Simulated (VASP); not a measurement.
Here is a VASP 6.6.1 calculation.

File INCAR:

```
ALGO     = Normal         # electronic algorithm
EDIFF    = 1E-6           # SCF threshold, eV
ENCUT    = 600            # plane-wave cutoff, eV
GGA      = PE             # functional
GGA_COMPAT= False        
ISIF     = 2              # what is computed and relaxed
ISMEAR   = -5             # smearing method
LASPH    = True           # aspherical terms in the spheres
LCHARG   = False          # write CHGCAR
LREAL    = False          # projectors in reciprocal space
LWAVE    = False          # write WAVECAR
NBANDS   = 69             # bands
NELM     = 120            # most SCF steps
PREC     = Accurate       # precision mode
SIGMA    = 0.1            # smearing width, eV
```

Contents of KPOINTS:

```
k-points
0
Gamma
  5 5 5
```

File POSCAR:

```
HgPd2O4
1.0
    0.0000000000      4.3685650000      4.3685650000
    4.3685650000      0.0000000000      4.3685650000
    4.3685650000      4.3685650000      0.0000000000
Hg Pd O
2 4 8
Direct
    0.3750000000      0.3750000000      0.3750000000
    0.6250000000      0.6250000000      0.6250000000
    0.0000000000      0.0000000000      0.0000000000
    0.5000000000      0.0000000000      0.0000000000
    0.0000000000      0.0000000000      0.5000000000
    0.0000000000      0.5000000000      0.0000000000
    0.2296800000      0.2296800000      0.2296800000
    0.1890400000      0.7703200000      0.7703200000
    0.2296800000      0.2296800000      0.8109600000
    0.7703200000      0.1890400000      0.7703200000
    0.8109600000      0.2296800000      0.2296800000
    0.7703200000      0.7703200000      0.7703200000
    0.2296800000      0.8109600000      0.2296800000
    0.7703200000      0.7703200000      0.1890400000
```

Potentials or basis: VASP PAW PBE potentials, release 64 (Hg, Pd, O).

Command:

```console
$ cat potpaw_PBE.64/Hg/POTCAR potpaw_PBE.64/Pd/POTCAR potpaw_PBE.64/O/POTCAR > POTCAR
$ mpirun -np 1 vasp_std > vasp.out
```

Problem. Predict the band gap on the k mesh.

Solution. Zero (bands 56 and 57 overlap by 0.16 eV).

Problem. Estimate the pressure.

Solution. 27.4 GPa.

Forces on the atoms (eV/Å):
```
Hg   0.000  0.000  0.000
Hg   0.000  0.000  0.000
Pd   0.000  0.000  0.000
Pd   0.000  0.000  0.000
Pd   0.000  0.000  0.000
Pd   0.000  0.000  0.000
O    0.256  0.256  0.256
O   -0.256  0.256  0.256
O   -0.256 -0.256  0.256
O    0.256 -0.256  0.256
O    0.256 -0.256 -0.256
O   -0.256 -0.256 -0.256
O   -0.256  0.256 -0.256
O    0.256  0.256 -0.256
```

Caveat: the cell stands under pressure; spin-orbit coupling is left out, which moves the levels of the heavy elements; tetrahedron occupations give inexact forces and stress in metals.

Time and hardware: the PBE single point behind this (14 atoms in its input) needed 4.8 min of wall time on one MPI rank of Intel Xeon (Emerald Rapids). The host was shared, so the time is rough.
